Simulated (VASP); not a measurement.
A run of VASP 6.6.1 is set up as follows.

File INCAR:

```
ALGO = Normal ; EDIFF = 1E-6
ENCUT = 520 ; GGA = PE
ISIF = 2 ; ISMEAR = -1
ISPIN = 2 ; LASPH = T
LCHARG = T ; LELF = T
LORBIT = 11 ; LREAL = F
LVHAR = T ; LWAVE = F
MAGMOM = 1 1 ; NBANDS = 17
NELM = 150 ; PREC = Accurate
SIGMA = 0.05
```

KPOINTS

```
k-points
0
Gamma
  10 10 8
```

File POSCAR:

```
O
1.0
    2.8981554719     -1.6896735049      0.0000000000
    2.8981554719      1.6896735049      0.0000000000
   -2.4337523388      0.0000000000      3.7068485185
O
2
Direct
    0.0254538300      0.0254538300      0.1555740200
    0.9745461700      0.9745461700      0.8444259800
```

Potentials or basis: VASP PAW PBE potentials, release 64 (O).

Command:

```console
$ cat potpaw_PBE.64/O/POTCAR > POTCAR
$ mpirun -np 1 vasp_std > vasp.out
```

Q: What does it give for the largest force?

A: 0.692 eV/Å.

Q: Estimate the pressure.

A: -0.5 GPa.

Q: Estimate the net moment.

A: 2.00 μB per cell.

Q: Predict the band gap on the k mesh.

A: 1.38 eV (least direct gap 1.57 eV).

Stress tensor (GPa, compression positive):
```
 0.31  0.00  1.37
 0.00  0.86  0.00
 1.37  0.00 -2.75
```

Caveat: the standard files for N, O and F lose accuracy on very short bonds; this functional lacks dispersion, which holds the molecules together, so the pressure and a relaxed volume are unreliable. A k mesh can miss the band edges.

Run time: the PBE single point behind this (2 atoms in its input) needed 3.7 min of wall time on one MPI rank of Intel Xeon Platinum 8488C (Sapphire Rapids). The host was shared with other jobs.
